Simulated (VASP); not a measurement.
# ZrSn2S3 (R-3m) in VASP: further runs

The runs below take ZrSn2S3 through single point, relaxation of cell and atoms, with PBE.

Program: VASP 6.6.1. These are calculated values, not measurements. Logs are shortened: lines on timing, memory, paths and dates and some standing lists are left out, and cuts for length are marked.

### 1 The cell of the first run

It takes space group R-3m (No. 166, trigonal). Conventional cell: a = 6.997 Å, b = 6.997 Å, c = 10.149 Å, α = 90.00°, β = 90.00°, γ = 120.00°. Within 3.5 Å of Zr (site symmetry -3m) lie 6 S at 2.63 Å and 2 Sn at 3.46 Å. Sn (site symmetry 3m) has 3 S at 2.68 Å and 1 Sn at 3.23 Å and 1 Zr at 3.46 Å within 3.5 Å. Within 3.5 Å of S (site symmetry 2/m) lie 2 Zr at 2.63 Å and 2 Sn at 2.68 Å and 4 S at 3.50 Å.

The cell was generated, and may not be a known phase.

### 2 Single point, PBE

The input, INCAR:

```
ALGO = Normal ; EDIFF = 1E-6
ENCUT = 520 ; GGA = PE
ISIF = 2 ; ISMEAR = 0
LASPH = T ; LCHARG = F
LREAL = F ; LWAVE = F
NBANDS = 38 ; NELM = 80
PREC = Accurate ; SIGMA = 0.1
```

The input, KPOINTS:

```
k-points
0
Gamma
  6 6 6
```

The input, POSCAR:

```
ZrSn2S3
1.0
    3.4987264387      2.0199906512      3.3829655320
   -3.4987264387      2.0199906512      3.3829655320
    0.0000000000     -4.0399813025      3.3829655320
Zr Sn S
1 2 3
Direct
    0.0000000000      0.0000000000      0.0000000000
    0.6591240246      0.6591240246      0.6591240246
    0.3408759754      0.3408759754      0.3408759754
    0.0000000000      0.5000000000      0.0000000000
    0.5000000000      0.0000000000      0.0000000000
    0.0000000000      0.0000000000      0.5000000000
```

Potentials or basis: VASP PAW PBE potentials, release 64 (Zr_sv, Sn_d, S).

Started as:

```console
$ cat potpaw_PBE.64/Zr_sv/POTCAR potpaw_PBE.64/Sn_d/POTCAR potpaw_PBE.64/S/POTCAR > POTCAR
$ mpirun -np 1 vasp_std > vasp.out
```

OUTCAR:

```text
EDIFF = 1E-6
   ENCUT = 520
   GGA = PE
   ISIF = 2
   ISMEAR = 0
   LASPH = T
   LREAL = F
   NELM = 80
   PREC = Accurate

 ion  position               nearest neighbor table
   1  0.000  0.000  0.000-   4 2.63   5 2.63   4 2.63   5 2.63   6 2.63   6 2.63   2 3.46   3 3.46

   2  0.659  0.659  0.659-   6 2.68   5 2.68   4 2.68   3 3.23   1 3.46
   3  0.341  0.341  0.341-   6 2.68   5 2.68   4 2.68   2 3.23   1 3.46
   4  0.000  0.500  0.000-   1 2.63   1 2.63   3 2.68   2 2.68
   5  0.500  0.000  0.000-   1 2.63   1 2.63   3 2.68   2 2.68
   6  0.000  0.000  0.500-   1 2.63   1 2.63   3 2.68   2 2.68

  LATTYP: Found a trigonal (rhomboedric) cell.
 ALAT       =     5.2693362689
 COS(alpha) =     0.1182648778

  Lattice vectors:

 A1 = (   3.4987264387,   2.0199906512,   3.3829655320)
 A2 = (  -3.4987264387,   2.0199906512,   3.3829655320)
 A3 = (   0.0000000000,  -4.0399813025,   3.3829655320)

Analysis of symmetry for initial positions (statically):
=====================================================================
 Subroutine PRICEL returns:
 Original cell was already a primitive cell.

 Routine SETGRP: Setting up the symmetry group for a
 trigonal (rhombohedral) supercell.

 Subroutine GETGRP returns: Found 12 space group operations
 (whereof 12 operations were pure point group operations)
 out of a pool of 12 trial point group operations.

The static configuration has the point symmetry D_3d.

Analysis of symmetry for dynamics (positions and initial velocities):
=====================================================================
 Subroutine PRICEL returns:
 Original cell was already a primitive cell.

 Routine SETGRP: Setting up the symmetry group for a
 trigonal (rhombohedral) supercell.

 Subroutine GETGRP returns: Found 12 space group operations
 (whereof 12 operations were pure point group operations)
 out of a pool of 12 trial point group operations.

The dynamic configuration has the point symmetry D_3d.

 Subroutine INISYM returns: Found 12 space group operations
 (whereof 12 operations are pure point group operations),
 and found     1 'primitive' translations

----------------------------------------------------------------------------------------

                                     Primitive cell

  volume of cell :     143.4525

  direct lattice vectors                    reciprocal lattice vectors
     3.498726439  2.019990651  3.382965532     0.142909144  0.082508633  0.098532879
    -3.498726439  2.019990651  3.382965532    -0.142909144  0.082508633  0.098532879
     0.000000000 -4.039981303  3.382965532     0.000000000 -0.165017265  0.098532879

  length of vectors
     5.269336269  5.269336269  5.269336269     0.192196322  0.192196322  0.192196322

  position of ions in fractional coordinates (direct lattice)
     0.000000000  0.000000000  0.000000000
     0.659124025  0.659124025  0.659124025
     0.340875975  0.340875975  0.340875975
     0.000000000  0.500000000  1.000000000
     0.500000000  0.000000000  1.000000000
     0.000000000  0.000000000  0.500000000

  ion indices of the primitive-cell ions
   primitive index   ion index
                 1           1
                 2           2
                 3           3
                 4           4
                 5           5
                 6           6

----------------------------------------------------------------------------------------

 KPOINTS: k-points

Automatic generation of k-mesh.
 Grid dimensions read from file:
 generate k-points for:    6    6    6

 Generating k-lattice:

  Cartesian coordinates                     Fractional coordinates (reciprocal lattice)
     0.023818191  0.013751439  0.016422146     0.166666667  0.000000000 -0.000000000
    -0.023818191  0.013751439  0.016422146     0.000000000  0.166666667 -0.000000000
     0.000000000 -0.027502878  0.016422146    -0.000000000 -0.000000000  0.166666667

  Length of vectors
     0.032032720  0.032032720  0.032032720

  Shift w.r.t. Gamma in fractional coordinates (k-lattice)
     0.000000000  0.000000000  0.000000000

 Subroutine IBZKPT returns following result:
 ===========================================

 Found     32 irreducible k-points:

 Following reciprocal coordinates:
            Coordinates               Weight
  0.000000  0.000000  0.000000      1.000000
  0.166667  0.000000  0.000000      6.000000
  0.333333  0.000000  0.000000      6.000000
  0.500000  0.000000  0.000000      3.000000
  0.166667  0.166667  0.000000      6.000000
  0.333333  0.166667  0.000000     12.000000
[... 16 lines left out ...]
  0.500000  0.500000  0.166667      6.000000
 -0.333333  0.500000  0.166667     12.000000
 [... further k-points ...]
   k-points           NKPTS =     32   k-points in BZ     NKDIM =     32   number of bands    NBANDS=     38
   number of dos      NEDOS =    301   number of ions     NIONS =      6
   total plane-waves  NPLWV =  64000
   dimension x,y,z NGX =    40 NGY =   40 NGZ =   40
   dimension x,y,z NGXF=    80 NGYF=   80 NGZF=   80
   ions per type =               1   2   3
   NGX,Y,Z   is equivalent  to a cutoff of  12.62, 12.62, 12.62 a.u.
   NGXF,Y,Z  is equivalent  to a cutoff of  25.24, 25.24, 25.24 a.u.
 SYSTEM =  unknown system
   PREC   = accura    normal or accurate (medium, high low for compatibility)
   ISTART =      0    job   : 0-new  1-cont  2-samecut
   ICHARG =      2    charge: 1-file 2-atom 10-const
   ISPIN  =      1    spin polarized calculation?
   LNONCOLLINEAR =      F non collinear calculations
   LSORBIT =      F    spin-orbit coupling
   LASPH  =      T    aspherical Exc in radial PAW
   ENCUT  =  520.0 eV  38.22 Ry    6.18 a.u.   9.80  9.80  9.80*2*pi/ulx,y,z
   NELM   =     80;   NELMIN=  2; NELMDL= -5     # of ELM steps
   EDIFF  = 0.1E-05   stopping-criterion for ELM
   LREAL  =      F    real-space projection
   EDIFFG = 0.1E-04   stopping-criterion for IOM
   NSW    =      0    number of steps for IOM
   IBRION =     -1    ionic relax: 0-MD 1-quasi-New 2-CG
   NFREE  =      0    steps in history (QN), initial steepest desc. (CG)
   ISIF   =      2    stress and relaxation
   ISYM   =      2    0-nonsym 1-usesym 2-fastsym
   POTIM  = 0.5000    time-step for ionic-motion
   TEBEG  =    0.0;   TEEND  =   0.0 temperature during run
   PSTRESS=    0.0 pullay stress
   NELECT =      58.0000    total number of electrons
   NUPDOWN=      -1.0000    fix difference up-down
   EMIN   =  10.00;   EMAX   =-10.00  energy-range for DOS
   EFERMI =   0.00;   METHOD = LEGACY
   ISMEAR =     0;   SIGMA  =   0.10  broadening in eV -4-tet -1-fermi 0-gaus
   EFERMI_NEDOS =   21; number of points for ismear=-14 and -15
   IALGO  =     38    algorithm
   IMIX   =      4    mixing-type and parameters
     AMIX     =   0.40;   BMIX     =  1.00
     AMIX_MAG =   1.60;   BMIX_MAG =  1.00
  volume/ion in A,a.u.               =      23.91       161.34
  Fermi-wavevector in a.u.,A,eV,Ry     =   1.210546  2.287601 19.938285  1.465423
  Thomas-Fermi vector in A             =   2.346090
   LORBIT       =      0    0 simple, 1 ext, 2 COOP (PROOUT), +10 PAW based schemes
   GGA     = PE    functional components
   LHFCALC =     F    Hartree Fock is set to
   AEXX    =    0.0000 exact exchange contribution
   IVDW    =     0    specifies the selected vdW correction
   LEPSILON=     F    determine dielectric tensor
   LRPA    =     F    only Hartree local field effects (RPA)
 non-spin polarized calculation
 Gauss-broadening in eV      SIGMA  =   0.10
  energy-cutoff  :      520.00
  volume of cell :      143.45
 maximum number of plane-waves:      3874
   NGX = 19   NGY = 19   NGZ = 19

 number of electron      58.0000004 magnetization

 Free energy of the ion-electron system (eV)
  ---------------------------------------------------
  ext. energy  EPLUGINS =         0.00000000
  ---------------------------------------------------
  free energy    TOTEN  =       -32.21690501 eV

  energy without entropy =      -32.19567107  energy(sigma->0) =      -32.20628804

 E-fermi :   7.2226     XC(G=0):  -9.8818

 val. band max:        7.2085732461   @ k =  -0.3333  -0.3333   0.1667
 cond. band min:       7.2229809663   @ k =   0.5000   0.3333   0.0000
 fundamental gap:      0.0144077201
 Fermi energy:         7.2225795984

 k-point     1 :       0.0000    0.0000    0.0000
  band No.  band energies     occupation
      1     -43.0506      2.00000
      2     -21.0978      2.00000
      3     -21.0978      2.00000
      4     -21.0727      2.00000
      5     -15.1214      2.00000
      6     -15.1138      2.00000
[... 30 lines left out ...]
     37      10.2444      0.00000
     38      10.2445      0.00000

 k-point     2 :       0.1667    0.0000    0.0000
  band No.  band energies     occupation
      1     -43.0506      2.00000
      2     -21.0996      2.00000
      3     -21.0977      2.00000
      4     -21.0739      2.00000
      5     -15.1208      2.00000
      6     -15.1159      2.00000
[... 30 lines left out ...]
     37       9.9144      0.00000
     38       9.9176      0.00000

 k-point     3 :       0.3333    0.0000    0.0000
  band No.  band energies     occupation
      1     -43.0505      2.00000
      2     -21.1037      2.00000
      3     -21.0976      2.00000
      4     -21.0756      2.00000
      5     -15.1196      2.00000
      6     -15.1193      2.00000
[... 30 lines left out ...]
     37       9.5131      0.00000
     38      10.2949      0.00000

 k-point     4 :       0.5000    0.0000    0.0000
  band No.  band energies     occupation
      1     -43.0505      2.00000
      2     -21.1060      2.00000
      3     -21.0975      2.00000
      4     -21.0763      2.00000
      5     -15.1208      2.00000
      6     -15.1189      2.00000
[... 30 lines left out ...]
     37       9.4451      0.00000
     38      10.9764      0.00000
[... 703 lines left out ...]
      4     -21.0785      2.00000
      5     -15.1205      2.00000
      6     -15.1179      2.00000
[... 30 lines left out ...]
     37      10.1555      0.00000
     38      10.6298      0.00000

 k-point    23 :       0.5000    0.5000    0.1667
  band No.  band energies     occupation
      1     -43.0503      2.00000
      2     -21.1078      2.00000
      3     -21.1036      2.00000
      4     -21.0828      2.00000
      5     -15.1199      2.00000
      6     -15.1179      2.00000
[... 30 lines left out ...]
     37      11.1479      0.00000
     38      11.8872      0.00000

 k-point    24 :      -0.3333    0.5000    0.1667
  band No.  band energies     occupation
      1     -43.0504      2.00000
      2     -21.1069      2.00000
      3     -21.1027      2.00000
      4     -21.0818      2.00000
      5     -15.1198      2.00000
      6     -15.1188      2.00000
[... 30 lines left out ...]
     37      10.7717      0.00000
     38      11.4532      0.00000

 [... further k-points ...]

------------------------ aborting loop because EDIFF is reached ----------------------------------------

  FORCE on cell =-STRESS in cart. coord.  units (eV):
  Direction    XX          YY          ZZ          XY          YZ          ZX
  --------------------------------------------------------------------------------------
  -------------------------------------------------------------------------------------
  Total        0.0822393      0.0822393     -0.0342551      0.0000000      0.0000000     -0.0000000
  in kB        0.9185060      0.9185060     -0.3825843      0.0000000      0.0000000     -0.0000000
  external PRESSURE =       0.4848092 kB  Pullay stress =       0.0000000 kB

 VOLUME and BASIS-vectors are now :
 -----------------------------------------------------------------------------
  energy-cutoff  :      520.00
  volume of cell :      143.45
      direct lattice vectors                 reciprocal lattice vectors
     3.498726439  2.019990651  3.382965532     0.142909144  0.082508633  0.098532879
    -3.498726439  2.019990651  3.382965532    -0.142909144  0.082508633  0.098532879
     0.000000000 -4.039981303  3.382965532     0.000000000 -0.165017265  0.098532879

 POSITION                                       TOTAL-FORCE (eV/Angst)
 -----------------------------------------------------------------------------------
      0.00000      0.00000      0.00000        -0.000000      0.000000     -0.000000
      0.00000     -0.00000      6.68938        -0.000000     -0.000000      0.001379
      0.00000     -0.00000      3.45952        -0.000000      0.000000     -0.001379
     -1.74936      1.01000      1.69148         0.000000     -0.000000     -0.000000
      1.74936      1.01000      1.69148        -0.000000      0.000000      0.000000
      0.00000     -2.01999      1.69148        -0.000000      0.000000      0.000000
 -----------------------------------------------------------------------------------
    total drift:                                0.000000     -0.000000     -0.000000

  FREE ENERGIE OF THE ION-ELECTRON SYSTEM (eV)
  ---------------------------------------------------
  free  energy   TOTEN  =       -32.2169050123 eV

  energy  without entropy=      -32.1956710715  energy(sigma->0) =      -32.20628804
```

Wall time 94 s (1 thread of Intel Xeon 6975P-C (Granite Rapids), shared host); peak memory 0.32 GiB.

Results:

- Free energy: -32.2169 eV
- Pressure: 0.0 GPa
- Band gap on the k mesh: zero (bands 29 and 30 overlap by 1.88 eV)

Caveat: spin-orbit coupling is left out, which moves the levels of the heavy elements.

### 3 Single point, PBE

This run uses another cell than the first one, of 24.00 Å³/atom.

The input, INCAR:

```
SYSTEM = ZrSn2S3
ALGO     = Normal         ! electronic algorithm
EDIFF    = 1E-6           ! SCF threshold, eV
ENCUT    = 520            ! plane-wave cutoff, eV
GGA      = PE             ! functional
ISIF     = 2              ! what is computed and relaxed
ISMEAR   = 0              ! smearing method
LASPH    = .TRUE.         ! aspherical terms in the spheres
LCHARG   = .TRUE.         ! write CHGCAR
LELF     = .TRUE.         ! ELF
LREAL    = .FALSE.        ! projectors in reciprocal space
LVHAR    = .TRUE.       
LWAVE    = .FALSE.        ! write WAVECAR
NBANDS   = 38             ! bands
NELM     = 80             ! most SCF steps
PREC     = Accurate       ! precision mode
SIGMA    = 0.1            ! smearing width, eV
```

The input, KPOINTS:

```
k-points
0
G
  6 6 6
  0 0 0
```

The input, POSCAR:

```
ZrSn2S3
1.0
    3.5097695840      2.0263664141      3.3747256162
   -3.5097695840      2.0263664141      3.3747256162
    0.0000000000     -4.0527328282      3.3747256162
Zr Sn S
1 2 3
Direct
    0.0000000000      0.0000000000      0.0000000000
    0.6597894482      0.6597894482      0.6597894482
    0.3402105518      0.3402105518      0.3402105518
    0.0000000000      0.5000000000      0.0000000000
    0.5000000000      0.0000000000      0.0000000000
    0.0000000000      0.0000000000      0.5000000000
```

Potentials or basis: VASP PAW PBE potentials, release 64 (Zr_sv, Sn_d, S).

Started as:

```console
$ cat potpaw_PBE.64/Zr_sv/POTCAR potpaw_PBE.64/Sn_d/POTCAR potpaw_PBE.64/S/POTCAR > POTCAR
$ mpirun -np 1 vasp_std > vasp.out
```

OUTCAR:

```text
SYSTEM = ZrSn2S3
   EDIFF = 1E-6
   ENCUT = 520
   GGA = PE
   ISIF = 2
   ISMEAR = 0
   LASPH = .TRUE.
   LREAL = .FALSE.
   NELM = 80
   PREC = Accurate

 ion  position               nearest neighbor table
   1  0.000  0.000  0.000-   6 2.64   6 2.64   4 2.64   5 2.64   4 2.64   5 2.64   2 3.44   3 3.44

   2  0.660  0.660  0.660-   6 2.68   5 2.68   4 2.68   3 3.24   1 3.44
   3  0.340  0.340  0.340-   6 2.68   5 2.68   4 2.68   2 3.24   1 3.44
   4  0.000  0.500  0.000-   1 2.64   1 2.64   3 2.68   2 2.68
   5  0.500  0.000  0.000-   1 2.64   1 2.64   3 2.68   2 2.68
   6  0.000  0.000  0.500-   1 2.64   1 2.64   3 2.68   2 2.68

  LATTYP: Found a trigonal (rhomboedric) cell.
[... 1190 lines left out ...]
  Total       -0.0284078     -0.0284078      0.0032712     -0.0000000     -0.0000000     -0.0000000
  in kB       -0.3160549     -0.3160549      0.0363942     -0.0000000     -0.0000000     -0.0000000
  external PRESSURE =      -0.1985719 kB  Pullay stress =       0.0000000 kB

 VOLUME and BASIS-vectors are now :
 -----------------------------------------------------------------------------
  energy-cutoff  :      520.00
  volume of cell :      144.01
      direct lattice vectors                 reciprocal lattice vectors
     3.509769584  2.026366414  3.374725616     0.142459494  0.082249027  0.098773462
    -3.509769584  2.026366414  3.374725616    -0.142459494  0.082249027  0.098773462
     0.000000000 -4.052732828  3.374725616     0.000000000 -0.164498055  0.098773462

 POSITION                                       TOTAL-FORCE (eV/Angst)
 -----------------------------------------------------------------------------------
      0.00000      0.00000      0.00000         0.000000      0.000000     -0.000000
      0.00000      0.00000      6.67983         0.000000     -0.000000     -0.007998
      0.00000      0.00000      3.44435         0.000000     -0.000000      0.007998
     -1.75488      1.01318      1.68736        -0.000000      0.000000     -0.000000
      1.75488      1.01318      1.68736         0.000000      0.000000      0.000000
      0.00000     -2.02637      1.68736        -0.000000      0.000000      0.000000
 -----------------------------------------------------------------------------------
    total drift:                               -0.000000      0.000000     -0.000000

  FREE ENERGIE OF THE ION-ELECTRON SYSTEM (eV)
  ---------------------------------------------------
  free  energy   TOTEN  =       -32.2172814070 eV

  energy  without entropy=      -32.1964966705  energy(sigma->0) =      -32.20688904
```

OSZICAR:

```text
N       E                     dE             d eps       ncg     rms          rms(c)
DAV:   1     0.659382389315E+03    0.65938E+03   -0.27284E+04  2590   0.189E+03
DAV:   2     0.665077249703E+02   -0.59287E+03   -0.57360E+03  2488   0.562E+02
DAV:   3    -0.274709155366E+02   -0.93979E+02   -0.91157E+02  2868   0.182E+02
DAV:   4    -0.342541748052E+02   -0.67833E+01   -0.67077E+01  3760   0.468E+01
DAV:   5    -0.345132599461E+02   -0.25909E+00   -0.25811E+00  3734   0.808E+00    0.156E+01
DAV:   6    -0.323791925702E+02    0.21341E+01   -0.85463E+00  2756   0.107E+01    0.752E+00
DAV:   7    -0.322590849561E+02    0.12011E+00   -0.20482E+00  3902   0.540E+00    0.532E+00
DAV:   8    -0.322199589731E+02    0.39126E-01   -0.26355E-01  2840   0.207E+00    0.172E+00
DAV:   9    -0.322169080919E+02    0.30509E-02   -0.36119E-02  3484   0.103E+00    0.333E-01
DAV:  10    -0.322171453508E+02   -0.23726E-03   -0.23113E-03  3362   0.277E-01    0.142E-01
DAV:  11    -0.322172752016E+02   -0.12985E-03   -0.57908E-04  2990   0.126E-01    0.374E-02
DAV:  12    -0.322172772130E+02   -0.20115E-05   -0.36514E-05  3278   0.398E-02    0.179E-02
DAV:  13    -0.322172817299E+02   -0.45169E-05   -0.79682E-06  2916   0.166E-02    0.342E-03
DAV:  14    -0.322172814070E+02    0.32286E-06   -0.46045E-07  1662   0.431E-03
   1 F= -.32217281E+02 E0= -.32206889E+02  d E =-.207847E-01
```

Wall time 82 s (1 thread of Intel Xeon 6975P-C (Granite Rapids), shared host); peak memory 0.32 GiB.

What came out:

```
Free energy            : -32.2173 eV
Pressure               : 0.0 GPa
Largest force          : 0.008 eV/Å
Band gap on the k mesh : zero (bands 29 and 30 overlap by 1.87 eV)
```

Forces in eV/Å, atoms in the order of the input:
```
Zr   0.000  0.000  0.000
Sn   0.000  0.000 -0.008
Sn   0.000  0.000  0.008
S    0.000  0.000  0.000
S    0.000  0.000  0.000
S    0.000  0.000  0.000
```

Caveat: spin-orbit coupling is left out, which moves the levels of the heavy elements.

(Continued in part 2 of 2.)

The gap in the log of VASP goes by the Fermi energy; the results here count the filled bands.